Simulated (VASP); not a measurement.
Input of a VASP 6.6.1 run:

Contents of INCAR:

```
PREC = Accurate
ENCUT = 1300
EDIFF = 1E-6
ISMEAR = -1
SIGMA = 0.15
LREAL = False
LASPH = True
NELM = 120
ALGO = Normal
ISIF = 2
LWAVE = False
LCHARG = False
GGA = CA
NBANDS = 16
GGA_COMPAT = False
```

KPOINTS

```
regular mesh
0
Gamma
  8 8 8
```

The input POSCAR:

```
WC
1.0
    0.0000000000      2.1890194256      2.1890194256
    2.1890194256      0.0000000000      2.1890194256
    2.1890194256      2.1890194256      0.0000000000
W C
1 1
Direct
    0.9985400000      0.0177800000      0.9937700000
    0.4918800000      0.5087100000      0.5022500000
```

Potentials or basis: VASP PAW LDA potentials, release 64 (W_sv, C_h).

The run is started by

```bash
$ cat potpaw_LDA.64/W_sv/POTCAR potpaw_LDA.64/C_h/POTCAR > POTCAR
$ mpirun -np 1 vasp_std > vasp.out
```

Problem. Predict the largest force.

Solution. 0.221 eV/Å.

Problem. What does it give for the band gap on the k mesh?

Solution. Zero (bands 9 and 10 overlap by 3.10 eV).

Stress tensor (GPa, compression positive):
```
-11.62   0.00  -0.01
  0.00 -11.61   0.02
 -0.01   0.02 -11.00
```

Caveat: the cell stands under tension; spin-orbit coupling is left out, which moves the levels of the heavy elements.

Timing: the LDA single point behind this (2 atoms in its input) took 82 s on one MPI rank of Intel Xeon 6975P-C (Granite Rapids). The host was shared with other jobs, which can slow a run.
